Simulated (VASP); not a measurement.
# Si4Te (P6/mmm) in VASP: relaxation of cell and atoms with PBE

Aim: the relaxation of cell and atoms of Si4Te with PBE.

Program: VASP 6.6.1. These are calculated values, not measurements. Logs are shortened: lines on timing, memory, paths and dates and some standing lists are left out, and cuts for length are marked.

### 1 The cell of the first run

The structure is hexagonal, space group P6/mmm (No. 191). The conventional cell has a = 4.815 Å, b = 4.815 Å, c = 4.931 Å, α = 90.00°, β = 90.00°, γ = 120.00°. Within 3.3 Å of Si (site symmetry -6m2) lie 5 Si at 2.47 to 2.78 Å and 3 Te at 2.78 Å. Within 3.3 Å of Si (site symmetry -6m2) lie 5 Si at 2.47 to 2.78 Å. Te (site symmetry 6/mmm) has 18 Si at 2.78 to 3.72 Å within 3.8 Å.

The cell was generated, and may not be a known phase.

### 2 Relaxation of cell and atoms, PBE

INCAR

```
ALGO = Normal ; EDIFF = 1E-6
EDIFFG = -0.01 ; ENCUT = 600
GGA = PE ; IBRION = 2
ISIF = 3 ; ISMEAR = 0
LASPH = T ; LCHARG = F
LREAL = F ; LWAVE = F
NELM = 100 ; NSW = 100
PREC = Accurate ; SIGMA = 0.1
```

KPOINTS

```
k-points
0
Gamma
  12 12 8
```

POSCAR

```
Si4Te
1.0
    4.8148595266      0.0000000000      0.0000000000
   -2.4074297633      4.1697906657      0.0000000000
    0.0000000000      0.0000000000      4.9305710684
Si Te
4 1
Direct
    0.3333333333      0.6666666667      0.5000000000
    0.6666666667      0.3333333333      0.5000000000
    0.3333333333      0.6666666667      0.0000000000
    0.6666666667      0.3333333333      0.0000000000
    0.0000000000      0.0000000000      0.5000000000
```

Potentials or basis: VASP PAW PBE potentials, release 64 (Si, Te).

The run is started by

```bash
> cat potpaw_PBE.64/Si/POTCAR potpaw_PBE.64/Te/POTCAR > POTCAR
> mpirun -np 1 vasp_std > vasp.out
```

OUTCAR:

```text
EDIFF = 1E-6
   EDIFFG = -0.01
   ENCUT = 600
   GGA = PE
   IBRION = 2
   ISIF = 3
   ISMEAR = 0
   LASPH = T
   LREAL = F
   NELM = 100
   NSW = 100
   PREC = Accurate

 ion  position               nearest neighbor table
   1  0.333  0.667  0.500-   3 2.47   3 2.47   5 2.78   2 2.78   2 2.78   5 2.78   5 2.78   2 2.78

   2  0.667  0.333  0.500-   4 2.47   4 2.47   5 2.78   1 2.78   1 2.78   5 2.78   5 2.78   1 2.78

   3  0.333  0.667  0.000-   1 2.47   1 2.47   4 2.78   4 2.78   4 2.78
   4  0.667  0.333  0.000-   2 2.47   2 2.47   3 2.78   3 2.78   3 2.78
   5  0.000  0.000  0.500-   1 2.78   2 2.78   2 2.78   1 2.78   2 2.78   1 2.78

  LATTYP: Found a hexagonal cell.
 ALAT       =     4.8148595266
 C/A-ratio  =     1.0240321740

  Lattice vectors:

 A1 = (   4.8148595266,   0.0000000000,   0.0000000000)
 A2 = (  -2.4074297633,   4.1697906657,   0.0000000000)
 A3 = (   0.0000000000,   0.0000000000,   4.9305710684)

Analysis of symmetry for initial positions (statically):
=====================================================================
 Subroutine PRICEL returns:
 Original cell was already a primitive cell.

 Routine SETGRP: Setting up the symmetry group for a
 hexagonal supercell.

 Subroutine GETGRP returns: Found 24 space group operations
 (whereof 24 operations were pure point group operations)
 out of a pool of 24 trial point group operations.

The static configuration has the point symmetry D_6h.

Analysis of symmetry for dynamics (positions and initial velocities):
=====================================================================
 Subroutine PRICEL returns:
 Original cell was already a primitive cell.

 Routine SETGRP: Setting up the symmetry group for a
 hexagonal supercell.

 Subroutine GETGRP returns: Found 24 space group operations
 (whereof 24 operations were pure point group operations)
 out of a pool of 24 trial point group operations.

The dynamic configuration has the point symmetry D_6h.

 Subroutine INISYM returns: Found 24 space group operations
 (whereof 24 operations are pure point group operations),
 and found     1 'primitive' translations

----------------------------------------------------------------------------------------

                                     Primitive cell

  volume of cell :      98.9909

  direct lattice vectors                    reciprocal lattice vectors
     4.814859527  0.000000000  0.000000000     0.207690379  0.119910096  0.000000000
    -2.407429763  4.169790666  0.000000000     0.000000000  0.239820192  0.000000000
     0.000000000  0.000000000  4.930571068     0.000000000  0.000000000  0.202816263

  length of vectors
     4.814859527  4.814859527  4.930571068     0.239820192  0.239820192  0.202816263

  position of ions in fractional coordinates (direct lattice)
     0.333333333  0.666666667  0.500000000
     0.666666667  0.333333333  0.500000000
     0.333333333  0.666666667  0.000000000
     0.666666667  0.333333333  0.000000000
     0.000000000  0.000000000  0.500000000

  ion indices of the primitive-cell ions
   primitive index   ion index
                 1           1
                 2           2
                 3           3
                 4           4
                 5           5

----------------------------------------------------------------------------------------

 KPOINTS: k-points

Automatic generation of k-mesh.
 Grid dimensions read from file:
 generate k-points for:   12   12    8

 Generating k-lattice:

  Cartesian coordinates                     Fractional coordinates (reciprocal lattice)
     0.017307532  0.009992508  0.000000000     0.083333333  0.000000000  0.000000000
     0.000000000  0.019985016  0.000000000     0.000000000  0.083333333  0.000000000
     0.000000000  0.000000000  0.025352033     0.000000000  0.000000000  0.125000000

  Length of vectors
     0.019985016  0.019985016  0.025352033

  Shift w.r.t. Gamma in fractional coordinates (k-lattice)
     0.000000000  0.000000000  0.000000000

 Subroutine IBZKPT returns following result:
 ===========================================

 Found     95 irreducible k-points:

 Following reciprocal coordinates:
            Coordinates               Weight
  0.000000  0.000000  0.000000      1.000000
  0.083333 -0.000000  0.000000      6.000000
  0.166667  0.000000  0.000000      6.000000
  0.250000 -0.000000  0.000000      6.000000
  0.333333 -0.000000  0.000000      6.000000
  0.416667  0.000000  0.000000      6.000000
[... 16 lines left out ...]
  0.250000 -0.000000  0.125000     12.000000
  0.333333 -0.000000  0.125000     12.000000
 [... further k-points ...]
   k-points           NKPTS =     95   k-points in BZ     NKDIM =     95   number of bands    NBANDS=     15
   number of dos      NEDOS =    301   number of ions     NIONS =      5
   total plane-waves  NPLWV =  64000
   dimension x,y,z NGX =    40 NGY =   40 NGZ =   40
   dimension x,y,z NGXF=    80 NGYF=   80 NGZF=   80
   ions per type =               4   1
   NGX,Y,Z   is equivalent  to a cutoff of  13.81, 13.81, 13.49 a.u.
   NGXF,Y,Z  is equivalent  to a cutoff of  27.62, 27.62, 26.97 a.u.
 SYSTEM =  unknown system
   PREC   = accura    normal or accurate (medium, high low for compatibility)
   ISTART =      0    job   : 0-new  1-cont  2-samecut
   ICHARG =      2    charge: 1-file 2-atom 10-const
   ISPIN  =      1    spin polarized calculation?
   LNONCOLLINEAR =      F non collinear calculations
   LSORBIT =      F    spin-orbit coupling
   LASPH  =      T    aspherical Exc in radial PAW
   ENCUT  =  600.0 eV  44.10 Ry    6.64 a.u.   9.62  9.62  9.85*2*pi/ulx,y,z
   NELM   =    100;   NELMIN=  2; NELMDL= -5     # of ELM steps
   EDIFF  = 0.1E-05   stopping-criterion for ELM
   LREAL  =      F    real-space projection
   EDIFFG = -.1E-01   stopping-criterion for IOM
   NSW    =    100    number of steps for IOM
   IBRION =      2    ionic relax: 0-MD 1-quasi-New 2-CG
   NFREE  =      1    steps in history (QN), initial steepest desc. (CG)
   ISIF   =      3    stress and relaxation
   ISYM   =      2    0-nonsym 1-usesym 2-fastsym
   POTIM  = 0.5000    time-step for ionic-motion
   TEBEG  =    0.0;   TEEND  =   0.0 temperature during run
   PSTRESS=    0.0 pullay stress
   NELECT =      22.0000    total number of electrons
   NUPDOWN=      -1.0000    fix difference up-down
   EMIN   =  10.00;   EMAX   =-10.00  energy-range for DOS
   EFERMI =   0.00;   METHOD = LEGACY
   ISMEAR =     0;   SIGMA  =   0.10  broadening in eV -4-tet -1-fermi 0-gaus
   EFERMI_NEDOS =   21; number of points for ismear=-14 and -15
   IALGO  =     38    algorithm
   IMIX   =      4    mixing-type and parameters
     AMIX     =   0.40;   BMIX     =  1.00
     AMIX_MAG =   1.60;   BMIX_MAG =  1.00
  volume/ion in A,a.u.               =      19.80       133.60
  Fermi-wavevector in a.u.,A,eV,Ry     =   0.991632  1.873913 13.379081  0.983335
  Thomas-Fermi vector in A             =   2.123387
   LORBIT       =      0    0 simple, 1 ext, 2 COOP (PROOUT), +10 PAW based schemes
   GGA     = PE    functional components
   LHFCALC =     F    Hartree Fock is set to
   AEXX    =    0.0000 exact exchange contribution
   IVDW    =     0    specifies the selected vdW correction
   LEPSILON=     F    determine dielectric tensor
   LRPA    =     F    only Hartree local field effects (RPA)
 conjugate gradient relaxation of ions
 non-spin polarized calculation
 Gauss-broadening in eV      SIGMA  =   0.10
  energy-cutoff  :      600.00
  volume of cell :       98.99
 maximum number of plane-waves:      3332
 NGX is ok and might be reduce to    40

--------------------------------------- Ionic step        1  -------------------------------------------

 number of electron      22.0000000 magnetization

 Free energy of the ion-electron system (eV)
  ---------------------------------------------------
  ext. energy  EPLUGINS =         0.00000000
  ---------------------------------------------------
  free energy    TOTEN  =       -22.05617886 eV

  energy without entropy =      -22.04301701  energy(sigma->0) =      -22.04959794

------------------------ aborting loop because EDIFF is reached ----------------------------------------

  FORCE on cell =-STRESS in cart. coord.  units (eV):
  Direction    XX          YY          ZZ          XY          YZ          ZX
  --------------------------------------------------------------------------------------
  -------------------------------------------------------------------------------------
  Total        0.0649828      0.0649828      0.6680597      0.0000000     -0.0000000      0.0000000
  in kB        1.0517538      1.0517538     10.8126148      0.0000000     -0.0000000      0.0000000
  external PRESSURE =       4.3053742 kB  Pullay stress =       0.0000000 kB
[... 141 lines left out ...]
  energy  without entropy=      -22.0448971551  energy(sigma->0) =      -22.05143596

--------------------------------------- Ionic step        5  -------------------------------------------

 number of electron      22.0000000 magnetization

 Free energy of the ion-electron system (eV)
  ---------------------------------------------------
  ext. energy  EPLUGINS =         0.00000000
  ---------------------------------------------------
  free energy    TOTEN  =       -22.05802445 eV

  energy without entropy =      -22.04488843  energy(sigma->0) =      -22.05145644

 E-fermi :   7.3640     XC(G=0): -10.1174

 val. band max:        7.3561363871   @ k =   0.1667   0.0833   0.0000
 cond. band min:       7.3870315965   @ k =   0.3333   0.2500   0.0000
 fundamental gap:      0.0308952093
 Fermi energy:         7.3640271069

 k-point     1 :       0.0000    0.0000    0.0000
  band No.  band energies     occupation
      1      -6.3975      2.00000
      2      -1.2846      2.00000
      3       1.1497      2.00000
      4       1.5495      2.00000
      5       2.3181      2.00000
      6       2.8437      2.00000
      7       2.8437      2.00000
      8       3.5494      2.00000
      9       3.5494      2.00000
     10       6.0439      2.00000
     11       7.5978      0.00095
     12       7.6359      0.00012
     13       7.7622      0.00000
     14       7.7622      0.00000
     15      10.2413      0.00000
[... 397 lines left out ...]
 k-point    24 :       0.3333   -0.0000    0.1250
  band No.  band energies     occupation
      1      -5.5448      2.00000
      2      -2.6368      2.00000
      3      -0.6175      2.00000
      4       0.7170      2.00000
      5       1.3929      2.00000
      6       3.0334      2.00000
      7       3.5498      2.00000
      8       5.4303      2.00000
      9       5.8842      2.00000
     10       5.9344      2.00000
     11       6.3025      2.00000
     12       7.5708      0.00345
     13       8.5301      0.00000
     14       9.3131      0.00000
     15      10.9842      0.00000

 [... further k-points ...]

------------------------ aborting loop because EDIFF is reached ----------------------------------------

  FORCE on cell =-STRESS in cart. coord.  units (eV):
  Direction    XX          YY          ZZ          XY          YZ          ZX
  --------------------------------------------------------------------------------------
  -------------------------------------------------------------------------------------
  Total       -0.0002673     -0.0002673     -0.0149004      0.0000000      0.0000000      0.0000000
  in kB       -0.0043011     -0.0043011     -0.2397980      0.0000000      0.0000000      0.0000000
  external PRESSURE =      -0.0828001 kB  Pullay stress =       0.0000000 kB
[... 20 lines left out ...]
  FREE ENERGIE OF THE ION-ELECTRON SYSTEM (eV)
  ---------------------------------------------------
  free  energy   TOTEN  =       -22.0580244541 eV

  energy  without entropy=      -22.0448884334  energy(sigma->0) =      -22.05145644

 reached required accuracy - stopping structural energy minimisation
```

Run time: 6 min. Hardware: 1 thread of Intel Xeon 8481C, shared host; peak memory 0.36 GiB.

What came out:

* Free energy: -22.0580 eV
* Relaxed volume: 19.91 Å³/atom
* Relaxed cell: a = 4.815 Å, b = 4.815 Å, c = 4.958 Å, α = 90.00°, β = 90.00°, γ = 120.00°
* Space group after relaxing (to 0.1 Å): P6/mmm (No. 191)
* Energy gained by relaxing: 0.4 meV/atom
* Ionic steps: 5
* Pressure after relaxing: 0.0 GPa
* Band gap on the k mesh: zero (bands 11 and 12 overlap by 2.66 eV)

The path:
| step | energy change (eV) | largest force (eV/Å) | pressure (GPa) | volume (Å³) |
| --- | --- | --- | --- | --- |
| 1 | 0.0000 | 0.0000 | 0.43 | 98.99 |
| 2 | -0.0017 | 0.0000 | -0.15 | 99.75 |
| 3 | -0.0018 | 0.0000 | -0.05 | 99.63 |
| 4 | -0.0018 | 0.0000 | -0.06 | 99.64 |
| 5 | -0.0018 | 0.0000 | -0.01 | 99.55 |

Final structure:
```
Si Te
1.0
     4.81495    0.00000    0.00000
    -2.40747    4.16987    0.00000
     0.00000    0.00000    4.95849
Si Te
4 1
Direct
  0.33333 0.66667 0.50000
  0.66667 0.33333 0.50000
  0.33333 0.66667 0.00000
  0.66667 0.33333 0.00000
  0.00000 0.00000 0.50000
```

Caveat: spin-orbit coupling is left out, which moves the levels of the heavy elements.

The gap in the log of VASP goes by the Fermi energy; the results here count the filled bands.